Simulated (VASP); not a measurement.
# SnO (Pmn2_1) in VASP: a series of runs, part 2 of 2

VASP 6.6.1. Earlier steps stand in the parts before.

## 5. Single point, PBEsol (strain +0.1500 x Voigt [1, 1, 0, 0, 0, 0])

Input file INCAR:

```
SYSTEM = SnO
ALGO = Normal
EDIFF = 1E-7
ENCUT = 520
GGA = PS
ISIF = 2
ISMEAR = 0
LASPH = .TRUE.
LCHARG = .TRUE.
LELF = .TRUE.
LREAL = .FALSE.
LVHAR = .TRUE.
LWAVE = .FALSE.
NBANDS = 28
NELM = 100
PREC = Accurate
SIGMA = 0.05
```

Input file KPOINTS:

```
k-points
0
G
  8 6 8
  0 0 0
```

Input file POSCAR:

```
SnO
1.0
    3.8129471087      0.0000000000      0.0000000000
    0.0000000000      6.5607329675      0.0000000000
    0.0000000000      0.0000000000      3.8941648049
Sn O
2 2
Direct
    0.0000000000      0.2337892808      0.5261742991
    0.5000000000      0.7662107192      0.0261742991
    0.0000000000      0.8853564082      0.7238267009
    0.5000000000      0.1146435918      0.2238267009
```

Potentials or basis: VASP PAW PBE potentials, release 64 (Sn_d, O).

Started as:

```
$ cat potpaw_PBE.64/Sn_d/POTCAR potpaw_PBE.64/O/POTCAR > POTCAR
$ mpirun -np 1 vasp_std > vasp.out
```

OUTCAR:

```text
SYSTEM = SnO
   EDIFF = 1E-7
   ENCUT = 520
   GGA = PS
   ISIF = 2
   ISMEAR = 0
   LASPH = .TRUE.
   LREAL = .FALSE.
   NELM = 100
   PREC = Accurate

 ion  position               nearest neighbor table
   1  0.000  0.234  0.526-   4 2.37   4 2.37   3 2.41
   2  0.500  0.766  0.026-   3 2.37   3 2.37   4 2.41
   3  0.000  0.885  0.724-   2 2.37   2 2.37   1 2.41
   4  0.500  0.115  0.224-   1 2.37   1 2.37   2 2.41

  LATTYP: Found a simple orthorhombic cell.
 ALAT       =     3.8129471087
 B/A-ratio  =     1.0213005043
 C/A-ratio  =     1.7206462037

  Lattice vectors:

 A1 = (  -3.8129471087,   0.0000000000,   0.0000000000)
 A2 = (   0.0000000000,   0.0000000000,   3.8941648049)
 A3 = (   0.0000000000,   6.5607329675,   0.0000000000)

Analysis of symmetry for initial positions (statically):
=====================================================================
 Subroutine PRICEL returns:
 Original cell was already a primitive cell.

 Routine SETGRP: Setting up the symmetry group for a
 simple orthorhombic supercell.

[... 171 lines left out ...]

 E-fermi :   2.9044     XC(G=0):  -8.9476

 val. band max:        2.6866924040   @ k =   0.0000   0.0000   0.0000
 cond. band min:       4.0022390327   @ k =   0.0000   0.5000   0.3750
 fundamental gap:      1.3155466288
 Fermi energy:         2.9043800273

 k-point     1 :       0.0000    0.0000    0.0000
  band No.  band energies     occupation
      1     -17.9945      2.00000
      2     -17.9746      2.00000
      3     -17.9503      2.00000
      4     -17.9188      2.00000
      5     -17.9127      2.00000
      6     -17.8962      2.00000
[... 733 lines left out ...]
     27      11.8979      0.00000
     28      12.8746      0.00000

 [... further k-points ...]

------------------------ aborting loop because EDIFF is reached ----------------------------------------

  FORCE on cell =-STRESS in cart. coord.  units (eV):
  Direction    XX          YY          ZZ          XY          YZ          ZX
  --------------------------------------------------------------------------------------
  -------------------------------------------------------------------------------------
  Total      -11.0309440     -9.8949274     -5.4167357      0.0000000      0.0000000      0.0000000
  in kB     -181.4244396   -162.7405287    -89.0883171      0.0000000      0.0000000      0.0000000
  external PRESSURE =    -144.4177618 kB  Pullay stress =       0.0000000 kB

 VOLUME and BASIS-vectors are now :
 -----------------------------------------------------------------------------
  energy-cutoff  :      520.00
  volume of cell :       97.42
      direct lattice vectors                 reciprocal lattice vectors
     3.812947109  0.000000000  0.000000000     0.262264325  0.000000000  0.000000000
     0.000000000  6.560732967  0.000000000     0.000000000  0.152421994  0.000000000
     0.000000000  0.000000000  3.894164805     0.000000000  0.000000000  0.256794473

 POSITION                                       TOTAL-FORCE (eV/Angst)
 -----------------------------------------------------------------------------------
      0.00000      1.53383      2.04901         0.000000     -2.894239     -0.628708
      1.90647      5.02690      0.10193         0.000000      2.894239     -0.628708
      0.00000      5.80859      2.81870         0.000000      0.095387      0.628708
      1.90647      0.75215      0.87162         0.000000     -0.095387      0.628708
 -----------------------------------------------------------------------------------
    total drift:                                0.000000     -0.000000     -0.000659

  FREE ENERGIE OF THE ION-ELECTRON SYSTEM (eV)
  ---------------------------------------------------
  free  energy   TOTEN  =       -22.2454406757 eV

  energy  without entropy=      -22.2454406757  energy(sigma->0) =      -22.24544068
```

OSZICAR:

```text
N       E                     dE             d eps       ncg     rms          rms(c)
DAV:   1     0.418833288876E+03    0.41883E+03   -0.20123E+04  5760   0.194E+03
DAV:   2     0.440779392589E+02   -0.37476E+03   -0.36055E+03  5828   0.516E+02
DAV:   3    -0.228053841917E+02   -0.66883E+02   -0.65292E+02  6460   0.182E+02
DAV:   4    -0.264994258958E+02   -0.36940E+01   -0.36739E+01  6280   0.469E+01
DAV:   5    -0.265959713927E+02   -0.96545E-01   -0.96519E-01  6292   0.817E+00    0.115E+01
DAV:   6    -0.228685659467E+02    0.37274E+01   -0.25316E+01  8816   0.548E+01    0.766E+00
DAV:   7    -0.223362261404E+02    0.53234E+00   -0.49346E+00  6132   0.110E+01    0.257E+00
DAV:   8    -0.222630847926E+02    0.73141E-01   -0.44035E-01  6132   0.390E+00    0.986E-01
DAV:   9    -0.222452283605E+02    0.17856E-01   -0.75168E-02  8168   0.187E+00    0.306E-01
DAV:  10    -0.222474050491E+02   -0.21767E-02   -0.27965E-02  7584   0.126E+00    0.312E-01
DAV:  11    -0.222454578218E+02    0.19472E-02   -0.11342E-02  8572   0.601E-01    0.608E-02
DAV:  12    -0.222454443412E+02    0.13481E-04   -0.84888E-04  5948   0.171E-01    0.278E-02
DAV:  13    -0.222454421839E+02    0.21572E-05   -0.68708E-05  6672   0.480E-02    0.109E-02
DAV:  14    -0.222454412895E+02    0.89444E-06   -0.42522E-06  7928   0.122E-02    0.604E-03
DAV:  15    -0.222454407821E+02    0.50739E-06   -0.15775E-06  6452   0.825E-03    0.134E-03
DAV:  16    -0.222454406735E+02    0.10857E-06   -0.16784E-07  3832   0.347E-03    0.596E-04
DAV:  17    -0.222454406757E+02   -0.21828E-08   -0.26875E-08  3240   0.118E-03
   1 F= -.22245441E+02 E0= -.22245441E+02  d E =-.430469E-12
```

stdout:

```text
POSCAR found type information on POSCAR SnO
 POSCAR found :  2 types and       4 ions
 scaLAPACK will be used
 -----------------------------------------------------------------------------
|                                                                             |
|                                                                             |
|     You enforced a specific xc type in the INCAR file but a different       |
|     I HOPE YOU KNOW WHAT YOU ARE DOING!                                     |
|                                                                             |
 -----------------------------------------------------------------------------

 LDA part: xc-table for (Slater+PW92), standard interpolation
 POSCAR, INCAR and KPOINTS ok, starting setup
 FFT: planning ... GRIDC
 FFT: planning ... GRID_SOFT
 FFT: planning ... GRID
 WAVECAR not read
 entering main loop
```

It took 2.2 min on 1 thread of AMD EPYC 9R45 (Zen 5), shared host; peak memory 0.31 GiB.

Results:

* Free energy: -22.2454 eV
* Pressure: -14.4 GPa
* Largest force: 2.962 eV/Å
* Band gap on the k mesh: 1.32 eV (least direct gap 1.87 eV)

Forces in eV/Å, atoms in the order of the input:
```
Sn   0.000 -2.894 -0.629
Sn   0.000  2.894 -0.629
O    0.000  0.095  0.629
O    0.000 -0.095  0.629
```

Caveat: the cell differs from its parent crystal (strain +0.1500 x Voigt [1, 1, 0, 0, 0, 0]); the stress differs along the axes, from -18 to -9 GPa; the PAW data sets were made with another functional, which shifts forces and pressure a little; spin-orbit coupling is left out, which moves the levels of the heavy elements. A k mesh can miss the band edges.

## 6. Overview

| cell | gap on the mesh (eV) | pressure (GPa) | largest force (eV/Å) |
| --- | --- | --- | --- |
| a = 3.564, b = 6.133, c = 3.894 Å, 4 atoms | 1.37 | -10.1 | 1.86 |
| a = 3.689, b = 6.347, c = 3.894 Å, 4 atoms | 1.35 | -12.8 | 2.50 |
| a = 3.751, b = 6.453, c = 3.894 Å, 4 atoms | 1.33 | -13.7 | 2.75 |
| a = 3.813, b = 6.561, c = 3.894 Å, 4 atoms | 1.32 | -14.4 | 2.96 |

Alike in all rows: task single point; level PBEsol; potentials or basis VASP PAW PBE potentials, release 64 (Sn_d, O); no spin polarisation; k mesh 8 × 6 × 8; cutoff (eV) 520; smearing gaussian 0.05 eV.

Caveats: the PAW data sets were made with another functional, which shifts forces and pressure a little; spin-orbit coupling is left out, which moves the levels of the heavy elements; the stress differs along the axes, from -12 to -7 GPa (at least some runs); the stress differs along the axes, from -16 to -8 GPa (at least some runs); the stress differs along the axes, from -17 to -9 GPa (at least some runs); the stress differs along the axes, from -18 to -9 GPa (at least some runs).

Absolute energies hang on the potentials; compare differences alone.
